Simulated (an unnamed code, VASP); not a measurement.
**One calculation of NiO2, two programs**

```
Ni O
1.0
     1.39172    0.80351    6.97958
    -1.39172    0.80351    6.97958
     0.00000   -1.60702    6.97958
Ni O
1 2
Direct
  0.00000 0.00000 0.00000
  0.62209 0.62209 0.62209
  0.37791 0.37791 0.37791
```

Alike in both runs: functional PBEsol; k mesh 12 × 12 × 12; occupations gaussian, width 0.02 eV; no spin polarisation.

The unnamed code relaxed the structure, and its values are those at the end. VASP's run is a single point on that final structure, the one shown.

|  | VASP | unnamed code |
| --- | --- | --- |
| version | VASP 6.6.1 | unnamed code |
| potentials or method | VASP PAW PBE potentials, release 64 (Ni, O) | scalar-relativistic, plane waves, PAW |
| plane-wave cutoff (eV) | 520 | 420 |
| valence electrons in the cell | 22 | 30 |

|  | VASP | unnamed code | unnamed code less VASP |
| --- | --- | --- | --- |
| gap on the k mesh at the Fermi level (eV) | 1.27 | 1.28 | +0.019 |
| least direct gap on the mesh (eV) | 1.50 | 1.51 | +0.016 |
| pressure (GPa) | 0.4 | 0.0 | -0.44 |
| rms of the force components (eV/Å) | 0.031 | 0.000 | -0.0308 |

VASP's potentials were made for PBE, not for PBEsol. VASP's potentials hold 22 valence electrons a cell and the unnamed code's 30, so a difference there can come from the potentials and not from the codes.

How long it took:

- unnamed code: 166 s of wall time on 1 thread of an Intel Xeon at 2.5 GHz (Skylake/Cascade Lake), started by `dft run input.yaml --threads 1 --pin off --max-ram 2560MiB --backend cpu --events-out ev --progress --plain --runs-dir out`.

Each run was timed once on a host shared with other jobs, which can slow it. The unnamed code's time covers its whole relaxation, of 8 steps. The unnamed code was a development build.
